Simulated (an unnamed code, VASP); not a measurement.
One calculation of TePb, two programs

```
Pb Te
1.0
     0.00000    3.08538    3.08538
     3.08538    0.00000    3.08538
     3.08538    3.08538    0.00000
Pb Te
1 1
Direct
  0.00000 0.00000 0.00000
  0.50000 0.50000 0.50000
```

Alike in both runs: task relaxation of cell and atoms; functional PBE; k mesh 9 × 9 × 9; occupations fermi-dirac, width 0.02 eV; no spin polarisation.

```csv
,VASP,unnamed code
version,VASP 6.6.1,unnamed code
potentials or method,"VASP PAW PBE potentials, release 64 (Pb_d, Te)","PAW with the unnamed code's default frozen-core files, scalar-relativistic"
plane-wave cutoff (eV),600,420
valence electrons in the cell,20,30
```

VASP gave:

- relaxed volume (Å³/atom): 35.39
- relaxed cell length with the largest relative difference (Å): 4.643

What did the unnamed code give for the same quantities?

Relaxed volume (Å³/atom): 35.40; relaxed cell length with the largest relative difference (Å): 4.644.

VASP's potentials hold 20 valence electrons a cell and the unnamed code's 30, so a difference there can come from the potentials and not from the codes.

Neither program's run includes spin-orbit coupling. Noted on VASP's run: the volume moved by over 15 %.

Cost of the runs:

- unnamed code: 3.5 s of wall time on 3 threads of an Intel Xeon Platinum 8375C (Ice Lake), started by `dft run input.yaml --threads 3 --pin off --max-ram 8192MiB --backend cpu --events-out ev --progress --plain --runs-dir out`.

Each time is that of a single run on a host shared with other jobs, which can slow it. The unnamed code's time covers its whole relaxation, of 5 steps. The unnamed code was a development build.
